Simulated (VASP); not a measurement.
# Al3C in VASP: a series of runs, part 2 of 2

VASP 6.6.1.

### Step 4. Single point, PBE, collinear spin

The input, INCAR:

```
SYSTEM = Al3C
PREC = Accurate
ENCUT = 520
EDIFF = 1E-6
ISMEAR = 0
SIGMA = 0.1
LREAL = .FALSE.
LASPH = .TRUE.
NELM = 200
ALGO = Normal
ISIF = 2
LWAVE = .FALSE.
LCHARG = .TRUE.
ISPIN = 2
MAGMOM = 0 0 0 2
LORBIT = 11
LDIPOL = .TRUE.
IDIPOL = 3
DIPOL = 0.5 0.5 0.348
GGA = PE
LELF = .TRUE.
LVHAR = .TRUE.
LVACPOTAV = .TRUE.
NBANDS = 18
GGA_COMPAT = .FALSE.
NELMDL = -8
```

The input, KPOINTS:

```
Automatic mesh
0
G
  9 9 1
  0 0 0
```

The input, POSCAR:

```
Al3C
1.0
    2.8567582918      0.0000000000      0.0000000000
   -1.4283791459      2.4740252532      0.0000000000
    0.0000000000      0.0000000000     21.6013782090
Al C
3 1
Direct
    0.6666666667      0.3333333333      0.1851733700
    0.3333333333      0.6666666667      0.2916813796
    0.0000000000      0.0000000000      0.3981865474
    0.6666666667     -0.6666666667      0.5153087040
```

Potentials or basis: VASP PAW PBE potentials, release 64 (Al, C).

Command:

```
$ cat potpaw_PBE.64/Al/POTCAR potpaw_PBE.64/C/POTCAR > POTCAR
$ mpirun -np 1 vasp_std > vasp.out
```

OUTCAR:

```text
SYSTEM = Al3C
   PREC = Accurate
   ENCUT = 520
   EDIFF = 1E-6
   ISMEAR = 0
   LREAL = .FALSE.
   LASPH = .TRUE.
   NELM = 200
   ISIF = 2
   ISPIN = 2
   LORBIT = 11
   GGA = PE
   NELMDL = -8

 ion  position               nearest neighbor table
   1  0.667  0.333  0.185-   2 2.83   2 2.83   2 2.83
   2  0.333  0.667  0.292-   3 2.83   3 2.83   3 2.83   1 2.83   1 2.83   1 2.83
   3  0.000  0.000  0.398-   2 2.83   2 2.83   2 2.83
   4  0.667  0.333  0.515-

  LATTYP: Found a hexagonal cell.
 ALAT       =     2.8567582918
 C/A-ratio  =     7.5615001350

  Lattice vectors:

 A1 = (   2.8567582918,   0.0000000000,   0.0000000000)
 A2 = (  -1.4283791459,   2.4740252532,   0.0000000000)
 A3 = (   0.0000000000,   0.0000000000,  21.6013782090)

Analysis of symmetry for initial positions (statically):
=====================================================================
 Subroutine PRICEL returns:
 Original cell was already a primitive cell.

 Routine SETGRP: Setting up the symmetry group for a
 hexagonal supercell.

 Subroutine GETGRP returns: Found  6 space group operations
 (whereof  6 operations were pure point group operations)
 out of a pool of 24 trial point group operations.

The static configuration has the point symmetry C_3v.

Analysis of symmetry for dynamics (positions and initial velocities):
=====================================================================
 Subroutine PRICEL returns:
 Original cell was already a primitive cell.

 Routine SETGRP: Setting up the symmetry group for a
 hexagonal supercell.

 Subroutine GETGRP returns: Found  6 space group operations
 (whereof  6 operations were pure point group operations)
 out of a pool of 24 trial point group operations.

The dynamic configuration has the point symmetry C_3v.

Analysis of structural, dynamic, and magnetic symmetry:
=====================================================================
 Subroutine PRICEL returns:
 Original cell was already a primitive cell.

 Routine SETGRP: Setting up the symmetry group for a
 hexagonal supercell.

 Subroutine GETGRP returns: Found  6 space group operations
 (whereof  6 operations were pure point group operations)
 out of a pool of 24 trial point group operations.

The overall configuration has the point symmetry C_3v.

 Subroutine INISYM returns: Found  6 space group operations
 (whereof  6 operations are pure point group operations),
 and found     1 'primitive' translations

----------------------------------------------------------------------------------------

                                     Primitive cell

  volume of cell :     152.6719

  direct lattice vectors                    reciprocal lattice vectors
     2.856758292  0.000000000  0.000000000     0.350047116  0.202099796  0.000000000
    -1.428379146  2.474025253  0.000000000     0.000000000  0.404199593  0.000000000
     0.000000000  0.000000000 21.601378209     0.000000000  0.000000000  0.046293343

  length of vectors
     2.856758292  2.856758292 21.601378209     0.404199593  0.404199593  0.046293343

  position of ions in fractional coordinates (direct lattice)
     0.666666667  0.333333333  0.185173370
     0.333333333  0.666666667  0.291681380
     0.000000000  0.000000000  0.398186547
     0.666666667  0.333333333  0.515308704
[... 72 lines left out ...]
   ISIF   =      2    stress and relaxation
   ISYM   =      2    0-nonsym 1-usesym 2-fastsym
   POTIM  = 0.5000    time-step for ionic-motion
   TEBEG  =    0.0;   TEEND  =   0.0 temperature during run
   PSTRESS=    0.0 pullay stress
   NELECT =      13.0000    total number of electrons
   NUPDOWN=      -1.0000    fix difference up-down
   EMIN   =  10.00;   EMAX   =-10.00  energy-range for DOS
   EFERMI =   0.00;   METHOD = LEGACY
   ISMEAR =     0;   SIGMA  =   0.10  broadening in eV -4-tet -1-fermi 0-gaus
   EFERMI_NEDOS =   21; number of points for ismear=-14 and -15
   IALGO  =     38    algorithm
   IMIX   =      4    mixing-type and parameters
     AMIX     =   0.40;   BMIX     =  1.00
     AMIX_MAG =   1.60;   BMIX_MAG =  1.00
  volume/ion in A,a.u.               =      38.17       257.57
  Fermi-wavevector in a.u.,A,eV,Ry     =   0.720227  1.361032  7.057714  0.518727
  Thomas-Fermi vector in A             =   1.809625
   LORBIT       =     11    0 simple, 1 ext, 2 COOP (PROOUT), +10 PAW based schemes
   GGA     = PE    functional components
   LHFCALC =     F    Hartree Fock is set to
   AEXX    =    0.0000 exact exchange contribution
   IVDW    =     0    specifies the selected vdW correction
   LEPSILON=     F    determine dielectric tensor
   LRPA    =     F    only Hartree local field effects (RPA)
 spin polarized calculation
 Gauss-broadening in eV      SIGMA  =   0.10
  energy-cutoff  :      520.00
  volume of cell :      152.67
 maximum number of plane-waves:      4139
 NGX is ok and might be reduce to    24

 dipolmoment           0.000000      0.000000     -0.002649 electrons x Angstroem

 number of electron      13.0000000 magnetization       0.4178193

 dipolmoment           0.000000      0.000000      0.080950 electrons x Angstroem

 Free energy of the ion-electron system (eV)
  ---------------------------------------------------
  ext. energy  EPLUGINS =         0.00000000
  ---------------------------------------------------
  free energy    TOTEN  =       -13.95176845 eV

  energy without entropy =      -13.93781905  energy(sigma->0) =      -13.94479375

 E-fermi :  -0.3345     XC(G=0):  -5.0202

 val. band max:       -0.3349783559   @ k =   0.3333   0.2222   0.0000
 cond. band min:      -0.2114995743   @ k =   0.3333   0.2222   0.0000
 fundamental gap:      0.1234787816
 Fermi energy:        -0.3344650278

 spin component 1

 k-point     1 :       0.0000    0.0000    0.0000
  band No.  band energies     occupation
      1     -11.1751      1.00000
      2     -10.6840      1.00000
      3      -9.0261      1.00000
      4      -6.3166      1.00000
      5      -3.4948      1.00000
      6      -1.1235      1.00000
[... 228 lines left out ...]
      4      -3.1212      1.00000
      5      -2.1454      1.00000
      6      -1.8358      1.00000
[... 10 lines left out ...]
     17       8.2269      0.00000
     18       9.1805      0.00000
 Fermi energy:        -0.3344650278

 spin component 2

 k-point     1 :       0.0000    0.0000    0.0000
  band No.  band energies     occupation
      1     -11.0476      1.00000
      2     -10.3671      1.00000
      3      -8.9802      1.00000
      4      -6.2903      1.00000
      5      -3.3586      1.00000
      6      -0.7441      1.00000
[... 229 lines left out ...]
      5      -2.0931      1.00000
      6      -1.5869      1.00000
[... 10 lines left out ...]
     17       8.2556      0.00000
     18       9.1983      0.00000

------------------------ aborting loop because EDIFF is reached ----------------------------------------

  FORCE on cell =-STRESS in cart. coord.  units (eV):
  Direction    XX          YY          ZZ          XY          YZ          ZX
  --------------------------------------------------------------------------------------
  -------------------------------------------------------------------------------------
  Total       -3.6437885     -3.6437885     -2.9478044      0.0000000     -0.0000000      0.0000000
  in kB      -38.2388356    -38.2388356    -30.9350032      0.0000000     -0.0000000      0.0000000
  external PRESSURE =     -35.8042248 kB  Pullay stress =       0.0000000 kB

 VOLUME and BASIS-vectors are now :
 -----------------------------------------------------------------------------
  energy-cutoff  :      520.00
  volume of cell :      152.67
      direct lattice vectors                 reciprocal lattice vectors
     2.856758292  0.000000000  0.000000000     0.350047116  0.202099796  0.000000000
    -1.428379146  2.474025253  0.000000000     0.000000000  0.404199593  0.000000000
     0.000000000  0.000000000 21.601378209     0.000000000  0.000000000  0.046293343

 POSITION                                       TOTAL-FORCE (eV/Angst)
 -----------------------------------------------------------------------------------
      1.42838      0.82468      4.00000         0.000000      0.000000     -0.167055
     -0.00000      1.64935      6.30072        -0.000000      0.000000      0.062881
      0.00000      0.00000      8.60138         0.000000      0.000000      1.514310
      1.42838      0.82468     11.13138         0.000000     -0.000000     -1.410136
 -----------------------------------------------------------------------------------
    total drift:                               -0.000000      0.000000     -0.000190

  FREE ENERGIE OF THE ION-ELECTRON SYSTEM (eV)
  ---------------------------------------------------
  free  energy   TOTEN  =       -13.9517684504 eV

  energy  without entropy=      -13.9378190493  energy(sigma->0) =      -13.94479375

 vacuum level on the upper side and lower side of the slab         5.920         3.844

 total charge

# of ion       s       p       d       tot
------------------------------------------
    1        0.455   0.308   0.000   0.763
    2        0.424   0.350   0.000   0.774
    3        0.426   0.305   0.000   0.730
    4        1.063   0.882   0.000   1.945
--------------------------------------------------
tot          2.368   1.845   0.000   4.213

 magnetization (x)

# of ion       s       p       d       tot
------------------------------------------
    1       -0.001  -0.001   0.000  -0.002
    2        0.000  -0.000   0.000  -0.000
    3       -0.002  -0.007   0.000  -0.008
    4        0.015   0.210   0.000   0.225
--------------------------------------------------
tot          0.013   0.203   0.000   0.215
```

Wall time 5.9 min (1 thread of Intel Xeon 8259CL, shared host); peak memory 0.37 GiB.

What came out:

- Free energy: -13.9518 eV
- Largest force: 1.514 eV/Å
- Net moment: 0.42 μB per cell
- Site moments: Al -0.00, -0.01 (each value once); C +0.23 μB
- Valence electrons inside the program's atomic spheres: Al 0.76, 0.77, 0.73; C 1.95

Forces in eV/Å, atoms in the order of the input:
```
Al   0.000  0.000 -0.167
Al   0.000  0.000  0.063
Al   0.000  0.000  1.514
C    0.000  0.000 -1.410
```

Caveat: a moment this small can come from the mesh or the smearing.

### Step 5. Single point, PBE, collinear spin

The input, INCAR:

```
PREC = Accurate
ENCUT = 520
EDIFF = 1E-6
ISMEAR = 0
SIGMA = 0.1
LREAL = False
LASPH = True
NELM = 200
ALGO = Normal
ISIF = 2
LWAVE = False
LCHARG = True
ISPIN = 2
MAGMOM = 0 0 0 2
LORBIT = 11
LDIPOL = True
IDIPOL = 3
DIPOL = 0.5 0.5 0.361
GGA = PE
LELF = True
LVHAR = True
LVACPOTAV = True
NBANDS = 18
GGA_COMPAT = False
NELMDL = -8
```

The input, KPOINTS:

```
regular mesh
0
Gamma
  9 9 1
```

POSCAR: that of step 4 with these lines changed.

```diff
@@ -11,2 +11,2 @@
     0.0000000000      0.0000000000      0.3981865474
-    0.6666666667     -0.6666666667      0.5153087040
+    0.6666666667     -0.6666666667      0.5708607150
```

Command:

```
$ cat potpaw_PBE.64/Al/POTCAR potpaw_PBE.64/C/POTCAR > POTCAR
$ mpirun -np 1 vasp_std > vasp.out
```

Run time: 7.1 min. Hardware: 1 thread of Intel Xeon 8259CL, shared host; peak memory 0.38 GiB.

The run converged. Its results:

```yaml
Free_energy: -13.1236 eV
Largest_force: 0.458 eV/Å
Net_moment: 0.66 μB per cell
Site_moments: Al -0.00, -0.01 (each value once); C +0.34 μB
Valence_electrons_inside_the_program's_atomic_spheres: Al 0.76, 0.77 (each value once); C 1.94
```

Forces on the atoms (eV/Å):
```
Al   0.000  0.000 -0.205
Al   0.000  0.000 -0.016
Al   0.000  0.000  0.458
C    0.000  0.000 -0.236
```

Levels at points of the mesh, in eV from the Fermi level:
Spin up:
| k point | band 2 | band 3 | band 4 | band 5 | band 6 | band 7 | band 8 | band 9 | band 10 | band 11 |
| --- | --- | --- | --- | --- | --- | --- | --- | --- | --- | --- |
| (0.00, 0.00, 0.00) | -10.14 | -8.90 | -6.15 | -3.09 | -1.59 | 0.88 | 3.02 | 3.02 | 3.52 | 4.88 |
Spin down:
```
           k point  band 3  band 4  band 5  band 6  band 7  band 8  band 9  band 10
(0.00, 0.00, 0.00)   -8.90   -6.17   -3.04   -0.21    1.08    3.39    3.39     3.53
```

Caveat: a moment this small can come from the mesh or the smearing.

### Step 6. Single point, PBE, collinear spin

The input, INCAR:

```
SYSTEM = Al3C
PREC = Accurate
ENCUT = 520
EDIFF = 1E-6
ISMEAR = 0
SIGMA = 0.1
LREAL = .FALSE.
LASPH = .TRUE.
NELM = 200
ALGO = Normal
ISIF = 2
LWAVE = .FALSE.
LCHARG = .FALSE.
ISPIN = 2
MAGMOM = 0 0 0 2
LORBIT = 11
LDIPOL = .TRUE.
IDIPOL = 3
DIPOL = 0.5 0.5 0.330
GGA = PE
NBANDS = 18
GGA_COMPAT = .FALSE.
NELMDL = -8
```

The input, KPOINTS:

```
Automatic mesh
0
G
  9 9 1
  0 0 0
```

POSCAR: that of step 5 with these lines changed.

```diff
@@ -11,2 +11,2 @@
     0.0000000000      0.0000000000      0.3981865474
-    0.6666666667     -0.6666666667      0.5708607150
+    0.3333333333     -0.3333333333      0.4449428234
```

Potentials or basis: VASP PAW PBE potentials, release 64 (Al, C).

Command:

```
$ cat potpaw_PBE.64/Al/POTCAR potpaw_PBE.64/C/POTCAR > POTCAR
$ mpirun -np 1 vasp_std > vasp.out
```

Run time: 7.2 min. Hardware: 1 thread of Intel Xeon 8259CL, shared host; peak memory 0.37 GiB.

It converged, with:

- Free energy: -16.3085 eV
- Largest force: 0.344 eV/Å
- Net moment: 0.00 μB per cell
- Valence electrons inside the program's atomic spheres: Al 0.76, 0.78, 0.87; C 2.30

Forces in eV/Å, atoms in the order of the input:
```
Al   0.000  0.000 -0.344
Al   0.000  0.000  0.015
Al   0.000  0.000  0.024
C    0.000  0.000  0.305
```

Levels at points of the mesh, in eV from the Fermi level:
Spin up:
```
           k point  band 4  band 5  band 6  band 7  band 8  band 9
(0.00, 0.00, 0.00)   -4.60   -1.75    1.52    1.67    1.67    3.95
```
Spin down:
```
           k point  band 3  band 4  band 5  band 6  band 7  band 8  band 9  band 10
(0.00, 0.00, 0.00)   -7.79   -4.60   -1.75    1.53    1.67    1.67    4.00     5.43
```

### Step 7. Overview

| cell | gap on the mesh (eV) | moment (μB) | largest force (eV/Å) |
| --- | --- | --- | --- |
| as given, atomic positions A | none | 0.00 | 0.62 |
| as given, atomic positions B | none | 0.00 | 2.01 |
| as given, atomic positions C | none | 0.42 | 1.51 |
| as given, atomic positions D | none | 0.66 | 0.46 |
| as given, atomic positions E | none | 0.00 | 0.34 |

Alike in all rows: task single point; level PBE; potentials or basis VASP PAW PBE potentials, release 64 (Al, C); spin collinear; k mesh 9 × 9 × 1; cutoff (eV) 520; smearing gaussian 0.1 eV.

Caveats: a moment this small can come from the mesh or the smearing (at least some runs).

Total energies depend on the potentials used, so only differences within one code and one set of settings carry meaning.

The gap in the log of VASP goes by the Fermi energy; the results here count the filled bands.